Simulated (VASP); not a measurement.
# BeSe (F-43m) in VASP: G0W0 quasiparticle levels with HSE06

Aim: the G0W0 quasiparticle levels of BeSe with HSE06.

Program: VASP 6.6.1. These are calculated values, not measurements. Logs are shortened: lines on timing, memory, paths and dates and some standing lists are left out, and cuts for length are marked.

### Step 1. The cell of the first run

Symmetry: F-43m, No. 216, cubic system. Conventional cell: a = 5.162 Å, b = 5.162 Å, c = 5.162 Å, α = 90.00°, β = 90.00°, γ = 90.00°. Within 3.0 Å of Be (site symmetry -43m) lie 4 Se at 2.24 Å. Within 3.0 Å of Se (site symmetry -43m) lie 4 Be at 2.24 Å.

### Step 2. G0W0 quasiparticle levels, HSE06

POSCAR

```
BeSe
1.0
    0.0000000000      2.5810353763      2.5810353763
    2.5810353763      0.0000000000      2.5810353763
    2.5810353763      2.5810353763      0.0000000000
Be Se
1 1
Direct
    0.0000000000      0.0000000000      0.0000000000
    0.2500000000      0.2500000000      0.2500000000
```

INCAR.step1

```
SYSTEM = BeSe
ALGO     = Normal         ! electronic algorithm
EDIFF    = 1E-5           ! SCF threshold, eV
ENCUT    = 500            ! plane-wave cutoff, eV
GGA      = PE             ! functional
ISIF     = 2              ! what is computed and relaxed
ISMEAR   = 0              ! smearing method
LASPH    = .TRUE.         ! aspherical terms in the spheres
LCHARG   = .FALSE.        ! write CHGCAR
LREAL    = .FALSE.        ! projectors in reciprocal space
LWAVE    = .TRUE.         ! write WAVECAR
NELM     = 80             ! most SCF steps
PREC     = Accurate       ! precision mode
SIGMA    = 0.02           ! smearing width, eV
```

INCAR.step2

```
SYSTEM = BeSe
ALGO     = Normal         ! electronic algorithm
EDIFF    = 1E-8           ! SCF threshold, eV
ENCUT    = 500            ! plane-wave cutoff, eV
GGA      = PE             ! functional
HFSCREEN = 0.2            ! screening, 1/A
ISMEAR   = 0              ! smearing method
ISTART   = 1            
LASPH    = .TRUE.         ! aspherical terms in the spheres
LCHARG   = .FALSE.        ! write CHGCAR
LHFCALC  = .TRUE.         ! exact exchange
LREAL    = .FALSE.        ! projectors in reciprocal space
LWAVE    = .TRUE.         ! write WAVECAR
NELM     = 80             ! most SCF steps
PREC     = Accurate       ! precision mode
PRECFOCK = Fast         
SIGMA    = 0.01           ! smearing width, eV
```

INCAR.step3

```
SYSTEM = BeSe
ALGO     = Exact          ! electronic algorithm
EDIFF    = 1E-8           ! SCF threshold, eV
ENCUT    = 500            ! plane-wave cutoff, eV
GGA      = PE             ! functional
HFSCREEN = 0.2            ! screening, 1/A
ISMEAR   = 0              ! smearing method
ISTART   = 1            
LASPH    = .TRUE.         ! aspherical terms in the spheres
LCHARG   = .FALSE.        ! write CHGCAR
LHFCALC  = .TRUE.         ! exact exchange
LOPTICS  = .TRUE.         ! frequency-dependent dielectric function
LREAL    = .FALSE.        ! projectors in reciprocal space
LWAVE    = .TRUE.         ! write WAVECAR
NBANDS   = 64             ! bands
NELM     = 1              ! most SCF steps
PREC     = Accurate       ! precision mode
PRECFOCK = Fast         
SIGMA    = 0.01           ! smearing width, eV
```

INCAR.step4

```
SYSTEM = BeSe
ALGO     = EVGW0          ! electronic algorithm
EDIFF    = 1E-8           ! SCF threshold, eV
ENCUT    = 500            ! plane-wave cutoff, eV
ENCUTGW  = 80.0           ! cutoff of the response function
GGA      = PE             ! functional
HFSCREEN = 0.2            ! screening, 1/A
ISMEAR   = 0              ! smearing method
ISTART   = 1            
LASPH    = .TRUE.         ! aspherical terms in the spheres
LCHARG   = .FALSE.        ! write CHGCAR
LHFCALC  = .TRUE.         ! exact exchange
LREAL    = .FALSE.        ! projectors in reciprocal space
LWAVE    = .FALSE.        ! write WAVECAR
NBANDS   = 64             ! bands
NBANDSGW = 12           
NELMGW   = 1            
NOMEGA   = 48             ! frequency points
PREC     = Accurate       ! precision mode
PRECFOCK = Fast         
SIGMA    = 0.01           ! smearing width, eV
```

KPOINTS

```
k-points
0
G
  4 4 4
  0 0 0
```

Potentials or basis: VASP PAW PBE potentials, release 64 (Be_GW, Se_GW).

The run is started by

```sh
$ cat potpaw_PBE.64/Be_GW/POTCAR potpaw_PBE.64/Se_GW/POTCAR > POTCAR
$ cp INCAR.step1 INCAR
$ mpirun -np 1 vasp_std > vasp.out
$ cp INCAR.step2 INCAR
$ mpirun -np 1 vasp_std > vasp.out
$ cp INCAR.step3 INCAR
$ mpirun -np 1 vasp_std > vasp.out
$ cp INCAR.step4 INCAR
$ mpirun -np 1 vasp_std > vasp.out
```

OUTCAR:

```text
SYSTEM = BeSe
   EDIFF = 1E-8
   ENCUT = 500
   ENCUTGW = 80.0
   GGA = PE
   HFSCREEN = 0.2
   ISMEAR = 0
   ISTART = 1
   LASPH = .TRUE.
   LHFCALC = .TRUE.
   LREAL = .FALSE.
   NELMGW = 1
   PREC = Accurate
   PRECFOCK = Fast

 ion  position               nearest neighbor table
   1  0.000  0.000  0.000-   2 2.24   2 2.24   2 2.24   2 2.24
   2  0.250  0.250  0.250-   1 2.24   1 2.24   1 2.24   1 2.24

  LATTYP: Found a face centered cubic cell.
 ALAT       =     5.1620707526

  Lattice vectors:

 A1 = (   0.0000000000,   2.5810353763,   2.5810353763)
 A2 = (   2.5810353763,   0.0000000000,   2.5810353763)
 A3 = (   2.5810353763,   2.5810353763,   0.0000000000)

Analysis of symmetry for initial positions (statically):
=====================================================================
 Subroutine PRICEL returns:
 Original cell was already a primitive cell.

 Routine SETGRP: Setting up the symmetry group for a
 face centered cubic supercell.

 Subroutine GETGRP returns: Found 24 space group operations
 (whereof 24 operations were pure point group operations)
 out of a pool of 48 trial point group operations.

The static configuration has the point symmetry T_d .

Analysis of symmetry for dynamics (positions and initial velocities):
=====================================================================
 Subroutine PRICEL returns:
 Original cell was already a primitive cell.

 Routine SETGRP: Setting up the symmetry group for a
 face centered cubic supercell.

 Subroutine GETGRP returns: Found 24 space group operations
 (whereof 24 operations were pure point group operations)
 out of a pool of 48 trial point group operations.

The dynamic configuration has the point symmetry T_d .

 Subroutine INISYM returns: Found 24 space group operations
 (whereof 24 operations are pure point group operations),
 and found     1 'primitive' translations

----------------------------------------------------------------------------------------

                                     Primitive cell

  volume of cell :      34.3884

  direct lattice vectors                    reciprocal lattice vectors
     0.000000000  2.581035376  2.581035376    -0.193720708  0.193720708  0.193720708
     2.581035376  0.000000000  2.581035376     0.193720708 -0.193720708  0.193720708
     2.581035376  2.581035376  0.000000000     0.193720708  0.193720708 -0.193720708

  length of vectors
     3.650135234  3.650135234  3.650135234     0.335534108  0.335534108  0.335534108

  position of ions in fractional coordinates (direct lattice)
     0.000000000  0.000000000  0.000000000
     0.250000000  0.250000000  0.250000000

  ion indices of the primitive-cell ions
   primitive index   ion index
                 1           1
                 2           2

----------------------------------------------------------------------------------------

 KPOINTS: k-points

Automatic generation of k-mesh.
 Grid dimensions read from file:
 generate k-points for:    4    4    4

 Generating k-lattice:

  Cartesian coordinates                     Fractional coordinates (reciprocal lattice)
    -0.048430177  0.048430177  0.048430177     0.250000000  0.000000000  0.000000000
     0.048430177 -0.048430177  0.048430177     0.000000000  0.250000000  0.000000000
     0.048430177  0.048430177 -0.048430177     0.000000000  0.000000000  0.250000000

  Length of vectors
     0.083883527  0.083883527  0.083883527

  Shift w.r.t. Gamma in fractional coordinates (k-lattice)
     0.000000000  0.000000000  0.000000000

 Subroutine IBZKPT returns following result:
 ===========================================

 Found      8 irreducible k-points:

 Following reciprocal coordinates:
            Coordinates               Weight
  0.000000  0.000000  0.000000      1.000000
  0.250000  0.000000  0.000000      8.000000
  0.500000  0.000000  0.000000      4.000000
  0.250000  0.250000  0.000000      6.000000
  0.500000  0.250000  0.000000     24.000000
 -0.250000  0.250000  0.000000     12.000000
  0.500000  0.500000  0.000000      3.000000
 -0.250000  0.500000  0.250000      6.000000
   k-points           NKPTS =      8   k-points in BZ     NKDIM =     64   number of bands    NBANDS=     64
   number of dos      NEDOS =    301   number of ions     NIONS =      2
   total plane-waves  NPLWV =  21952
   dimension x,y,z NGX =    28 NGY =   28 NGZ =   28
   dimension x,y,z NGXF=    56 NGYF=   56 NGZF=   56
   ions per type =               1   1
   NGX,Y,Z   is equivalent  to a cutoff of  12.75, 12.75, 12.75 a.u.
   NGXF,Y,Z  is equivalent  to a cutoff of  25.51, 25.51, 25.51 a.u.
 SYSTEM =  BeSe
   PREC   = accura    normal or accurate (medium, high low for compatibility)
   ISTART =      1    job   : 0-new  1-cont  2-samecut
   ICHARG =      0    charge: 1-file 2-atom 10-const
   ISPIN  =      1    spin polarized calculation?
   LNONCOLLINEAR =      F non collinear calculations
   LSORBIT =      F    spin-orbit coupling
   LASPH  =      T    aspherical Exc in radial PAW
   ENCUT  =  500.0 eV  36.75 Ry    6.06 a.u.   6.66  6.66  6.66*2*pi/ulx,y,z
   NELM   =     60;   NELMIN=  2; NELMDL=  0     # of ELM steps
   EDIFF  = 0.1E-07   stopping-criterion for ELM
   LREAL  =      F    real-space projection
   EDIFFG = 0.1E-06   stopping-criterion for IOM
   NSW    =      0    number of steps for IOM
   IBRION =     -1    ionic relax: 0-MD 1-quasi-New 2-CG
   NFREE  =      0    steps in history (QN), initial steepest desc. (CG)
   ISIF   =      0    stress and relaxation
   ISYM   =      3    0-nonsym 1-usesym 2-fastsym
   POTIM  = 0.5000    time-step for ionic-motion
   TEBEG  =    0.0;   TEEND  =   0.0 temperature during run
   PSTRESS=    0.0 pullay stress
   NELECT =       8.0000    total number of electrons
   NUPDOWN=      -1.0000    fix difference up-down
   EMIN   =  10.00;   EMAX   =-10.00  energy-range for DOS
   EFERMI =   0.00;   METHOD = LEGACY
   ISMEAR =     0;   SIGMA  =   0.01  broadening in eV -4-tet -1-fermi 0-gaus
   EFERMI_NEDOS =   21; number of points for ismear=-14 and -15
   IALGO  =     38    algorithm
   IMIX   =      1    mixing-type and parameters
     AMIX     =   0.40;   BMIX     =  1.00
     AMIX_MAG =   1.60;   BMIX_MAG =  1.00
  volume/ion in A,a.u.               =      17.19       116.03
  Fermi-wavevector in a.u.,A,eV,Ry     =   1.006856  1.902683 13.793040  1.013760
  Thomas-Fermi vector in A             =   2.139625
   LORBIT       =      0    0 simple, 1 ext, 2 COOP (PROOUT), +10 PAW based schemes
   GGA     = PE    functional components
   LHFCALC =     T    Hartree Fock is set to
   PRECFOCK=fast      Normal, Fast or Accurate (Low or Medium for compatibility)
   ENCUT4O =  -1.0   cutoff for four orbital integrals eV
   NKREDX  =     1    reduce k-point grid by
   NKREDY  =     1    reduce k-point grid by
   NKREDZ  =     1    reduce k-point grid by
   AEXX    =    1.0000 exact exchange contribution
   HFSCREEN=    0.0000 screening length (either q_TF or 0.3 A-1)
   HFSCREENC=   0.2000 screening length for correlation (either q_TF or 0.3 A-1)
   ENCUTFOCK=  -1.0 apply spherical cutoff to Coloumb kernel
   IVDW    =     0    specifies the selected vdW correction
   LEPSILON=     F    determine dielectric tensor
   LRPA    =     F    only Hartree local field effects (RPA)
   LRPAFORCE           =     F    calculate RPA forces
   ENCUTGW             =  80.0    cutoff for response function in eV
   ENCUTGWSOFT         =  64.0    soft cutoff for Coulomb kernel in GW response function in eV
   ENCUTLF             =  -1.0    cutoff for local field effects
   NELMGW              =     1    number of iterations in solving QP/BSE equation
   NELMHF              =     1    number of iterations in the inner HF iteration
   NKREDLFX            =     1    NKREDLFY  =   1   NKREDLFZ  =   1
 non-spin polarized calculation
 Gauss-broadening in eV      SIGMA  =   0.01
  energy-cutoff  :      500.00
  volume of cell :       34.39
 maximum number of plane-waves:       893
 NGX is ok and might be reduce to    28
 maximum number of plane-waves:        64
 NGX is ok and might be reduce to    14

 QP shifts <psi_nk| G(iteration)W_0 |psi_nk>: iteration 1
 for sc-GW calculations column KS-energies equals QP-energies in previous step
 and V_xc(KS)=  KS-energies - (<T + V_ion + V_H > + <T+V_H+V_ion>^1  + <V_x>^1)

 k-point   1 :       0.0000    0.0000    0.0000
  band No.  KS-energies  QP-energies   sigma(KS)   V_xc(KS)     V^pw_x(r,r')   Z            occupation Imag(sigma)

      1     -12.6826     -12.2196     -13.4693     -14.0720     -20.0400       0.7682       2.0000       1.3849
      2       2.3304       2.1229     -13.3900     -13.1357     -15.1463       0.8161       2.0000       0.0678
      3       2.3304       2.1229     -13.3900     -13.1357     -15.1463       0.8161       2.0000       0.0678
      4       2.3304       2.1229     -13.3900     -13.1357     -15.1463       0.8161       2.0000       0.0678
      5       7.7064       8.0975      -8.9299      -9.4102      -4.9064       0.8143       0.0000      -0.0918
      6       8.4317       8.7728      -8.8373      -9.2594      -4.7944       0.8082       0.0000      -0.0911
      7       8.4317       8.7728      -8.8373      -9.2594      -4.7944       0.8082       0.0000      -0.0911
      8       8.4317       8.7728      -8.8373      -9.2594      -4.7944       0.8082       0.0000      -0.0911
      9      15.5964      15.3568      -7.8374      -7.5266      -2.3341       0.7710       0.0000      -0.2761
     10      16.0996      16.2851      -9.0686      -9.3039      -4.2441       0.7884       0.0000      -0.2038
     11      16.0996      16.2851      -9.0686      -9.3039      -4.2441       0.7884       0.0000      -0.2038
     12      18.1650      17.9351      -7.6019      -7.3110      -2.0901       0.7904       0.0000      -0.4292

 k-point   2 :       0.2500    0.0000    0.0000
  band No.  KS-energies  QP-energies   sigma(KS)   V_xc(KS)     V^pw_x(r,r')   Z            occupation Imag(sigma)
[... 97 lines left out ...]
      1     -10.6493     -10.0345     -13.9541     -14.7738     -20.1045       0.7500       2.0000       1.0110
      2      -2.4811      -2.7975     -12.5481     -12.1379     -15.4587       0.7717       2.0000       0.1297
      3      -1.7267      -2.0476     -12.2496     -11.8413     -14.7627       0.7861       2.0000       0.1074
      4      -1.1480      -1.4571     -12.1438     -11.7541     -14.4289       0.7932       2.0000       0.0945
      5       9.4534       9.6360      -8.7970      -9.0214      -4.8489       0.8138       0.0000      -0.0958
      6      10.6908      10.9555      -8.5946      -8.9285      -3.8543       0.7928       0.0000      -0.1277
      7      10.8206      10.9890      -8.3625      -8.5712      -4.0165       0.8066       0.0000      -0.1094
      8      11.5471      11.8734      -9.6841     -10.0986      -5.1034       0.7873       0.0000      -0.1314
      9      17.1402      17.2354      -9.6081      -9.7340      -3.8600       0.7560       0.0000      -0.3920
     10      17.3850      17.5663      -9.2135      -9.4492      -3.6115       0.7691       0.0000      -0.3445
     11      19.8558      19.9470      -9.0110      -9.1283      -3.2578       0.7781       0.0000      -0.4939
     12      20.6517      20.5586      -8.8273      -8.7102      -3.0219       0.7950       0.0000      -0.6866
```

Wall time 3.7 min (1 thread of Intel Xeon 6975P-C (Granite Rapids), shared host); peak memory 0.51 GiB.

What came out:

| Quantity | Value |
| --- | --- |
| Quasiparticle gap | 3.88 eV |
| Least direct quasiparticle gap | 5.97 eV |
| Band gap of the starting levels on the mesh | 3.52 eV |
| Least direct gap of the starting levels on the mesh | 5.38 eV |

Caveat: the k points lie up to 0.53 Å⁻¹ apart; bands, screening cutoff and mesh are small and nothing is extrapolated, so the quasiparticle values aren't converged.
